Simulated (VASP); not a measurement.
A run of VASP 6.6.1:

File POSCAR:

```
MnSnF6
1.0
    2.7049983900      1.5617315500      4.7120000000
   -2.7049983900      1.5617315500      4.7120000000
    0.0000000000     -3.1234631000      4.7120000000
Sn Mn F
1 1 6
Direct
    0.0000000000      0.0000000000      0.0000000000
    0.5000000000      0.5000000000      0.5000000000
    0.4210000000      0.8090000000      0.0190000000
    0.0190000000      0.4210000000      0.8090000000
    0.8090000000      0.0190000000      0.4210000000
    0.5790000000      0.1910000000      0.9810000000
    0.9810000000      0.5790000000      0.1910000000
    0.1910000000      0.9810000000      0.5790000000
```

The input INCAR.step1:

```
PREC = Accurate ; ENCUT = 520
ISMEAR = -1 ; SIGMA = 0.1
LREAL = False ; LASPH = True
NELM = 150 ; ISPIN = 2
MAGMOM = 0 0.9 0 0 0 0 0 0 ; LMAXMIX = 4
NBANDS = 48 ; GGA = PE
ALGO = Normal ; EDIFF = 1E-4
LWAVE = True ; LCHARG = False
```

The input INCAR.step2:

```
PREC = Accurate ; ENCUT = 520
EDIFF = 1E-6 ; ISMEAR = -1
SIGMA = 0.1 ; LREAL = False
LASPH = True ; NELM = 150
ALGO = Normal ; ISIF = 2
LWAVE = False ; LCHARG = False
ISPIN = 2 ; MAGMOM = 0 0.9 0 0 0 0 0 0
LORBIT = 11 ; LMAXMIX = 4
METAGGA = R2SCAN ; LMIXTAU = True
NBANDS = 48 ; ISTART = 1
```

The input KPOINTS:

```
regular mesh
0
Gamma
  4 4 4
```

Potentials or basis: VASP PAW PBE potentials, release 64 (Sn_d, Mn_pv, F).

Launch:

```bash
$ cat potpaw_PBE.64/Sn_d/POTCAR potpaw_PBE.64/Mn_pv/POTCAR potpaw_PBE.64/F/POTCAR > POTCAR
$ cp INCAR.step1 INCAR
$ mpirun -np 1 vasp_std > vasp.out
$ cp INCAR.step2 INCAR
$ mpirun -np 1 vasp_std > vasp.out
```

Hardware: 1 thread of Intel(R) Xeon(R) Platinum 8488C (Sapphire Rapids), with other jobs on the host.

Question: Estimate the wall time of this run.

Answer: Wall time 8.1 min on 1 thread of Intel(R) Xeon(R) Platinum 8488C (Sapphire Rapids), on a shared host, peak memory 0.43 GiB. Counts: k points 14.
